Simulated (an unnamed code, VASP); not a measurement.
MgO: VASP beside the unnamed code

INCAR

```
SYSTEM = MgO
  ALGO = Normal
  DIPOL = 0.5 0.5 0.500
  EDIFF = 1E-6
  ENCUT = 520
  GGA = CA
  GGA_COMPAT = .FALSE.
  IDIPOL = 3
  ISIF = 2
  ISMEAR = 0
  LASPH = .TRUE.
  LCHARG = .TRUE.
  LDIPOL = .TRUE.
  LELF = .TRUE.
  LREAL = .FALSE.
  LVACPOTAV = .TRUE.
  LVHAR = .TRUE.
  LWAVE = .FALSE.
  NBANDS = 11
  NELM = 120
  NELMDL = -8
  PREC = Accurate
  SIGMA = 0.02
```

File KPOINTS:

```
k-points
0
G
  9 9 1
  0 0 0
```

The input POSCAR:

```
MgO
1.0
    3.3330000000      0.0000000000      0.0000000000
   -1.6665000000      2.8864626708      0.0000000000
    0.0000000000      0.0000000000     28.0000000000
Mg O
1 1
Direct
    0.3333333333      0.6666666667      0.5076607143
    0.6666666667      0.3333333333      0.4923392857
```

Input for the unnamed code:

```yaml
crystal:
  lattice:
    - [3.333, 0.0, 0.0]
    - [-1.6665, 2.8864626708, 0.0]
    - [0.0, 0.0, 28.0]
  atoms:
    - { symbol: Mg, position: [0.3333333333, 0.6666666667, 0.5076607143] }
    - { symbol: O, position: [0.6666666667, 0.3333333333, 0.4923392857] }
  periodic: [true, true, false]
basis:
  ecutwfc: 420
kpoints:
  mp_grid: { grid: [9, 9, 1] }
hamiltonian:
  xc: lda
scf:
  occupations: { method: gaussian, width: 0.02 }
output:
  forces: true
  stress: true
  eigenvalues: true
  write_density: true
  write_potential: true
  elf: true
  volumetric_format: npy
```

Alike in both runs: task single point; functional LDA; k mesh 9 × 9 × 1; occupations gaussian, width 0.02 eV; no spin polarisation.

|  | VASP | unnamed code |
| --- | --- | --- |
| version | VASP 6.6.1 | unnamed code |
| potentials or method | VASP PAW LDA potentials, release 64 (Mg, O), cutoff 520 eV | scalar-relativistic, plane waves, PAW |
| valence electrons in the cell | 8 | 16 |

```tsv
	VASP	unnamed code	unnamed code less VASP
gap on the k mesh at the Fermi level (eV)	2.20	2.21	+0.016
least direct gap on the mesh (eV)	2.32	2.33	+0.017
rms of the force components (eV/Å)	1.351	1.331	-0.0206
```

LDA's correlation is that of Perdew and Zunger in VASP and of Perdew and Wang (1992) in the unnamed code. Atom by atom the forces differ by 0.021 eV/Å (rms over components). VASP's potentials hold 8 valence electrons a cell and the unnamed code's 16, so a difference there can come from the potentials and not from the codes. The unnamed code's warnings: xc potential rough in thin density.

Run times:

- unnamed code: 0.89 s of wall time on 4 threads of an Intel Xeon 6975P-C (Granite Rapids), started by `dft run input.yaml --threads 4 --pin off --max-ram 12288MiB --backend cpu --events-out ev --progress --plain --runs-dir out`.

Each run was timed once on a host shared with other jobs, which can slow it. A run may also have computed things that aren't shown. The unnamed code was a development build. These times show the scale of the cost.
